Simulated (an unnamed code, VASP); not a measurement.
## Al2O3 in VASP and in the unnamed code

```
Al O
1.0
     1.49417    0.86266    5.71679
    -1.49417    0.86266    5.71679
     0.00000   -1.72532    5.71679
Al O
2 3
Direct
  0.80702 0.74946 0.86457
  0.30665 0.35864 0.25466
  0.97186 0.02066 0.92306
  0.41790 0.40153 0.43427
  0.19357 0.17053 0.21662
```

Change from the starting cell: mode 4 frozen in at -0.172 Å, equal normal strain along x and y +0.0000.

Alike in both runs: task single point; functional LDA; k mesh 9 × 9 × 9; occupations gaussian, width 0.05 eV; no spin polarisation.

|  | VASP | unnamed code |
| --- | --- | --- |
| version | VASP 6.6.1 | unnamed code |
| potentials or method | VASP PAW LDA potentials, release 64 (Al, O), cutoff 600 eV | scalar-relativistic, plane waves, PAW |
| valence electrons in the cell | 24 | 24 |

```tsv
	VASP	unnamed code	unnamed code less VASP
gap on the k mesh at the Fermi level (eV)	4.24	4.24	-0.001
least direct gap on the mesh (eV)	4.24	4.24	-0.001
pressure (GPa)	1.7	1.1	-0.63
traceless stress, the component that is largest in VASP (GPa)	-3.30	-3.48	-0.180
rms of the force components (eV/Å)	0.360	0.353	-0.0069
```

The unnamed code warns that its potentials were made for another functional, while VASP's fit it. LDA's correlation is that of Perdew and Zunger in VASP and of Perdew and Wang (1992) in the unnamed code. Atom by atom the forces differ by 0.013 eV/Å (rms over components).

Cost of the runs:

- unnamed code: 59 s of wall time on 1 thread of an Arm Neoverse N1, started by `dft run input.yaml --threads 1 --pin off --max-ram 2048MiB --backend cpu --events-out ev --progress --plain --runs-dir out`.

Each time is that of a single run on a shared host, so it is rough. A run may also have computed things that aren't shown. The unnamed code was a development build.
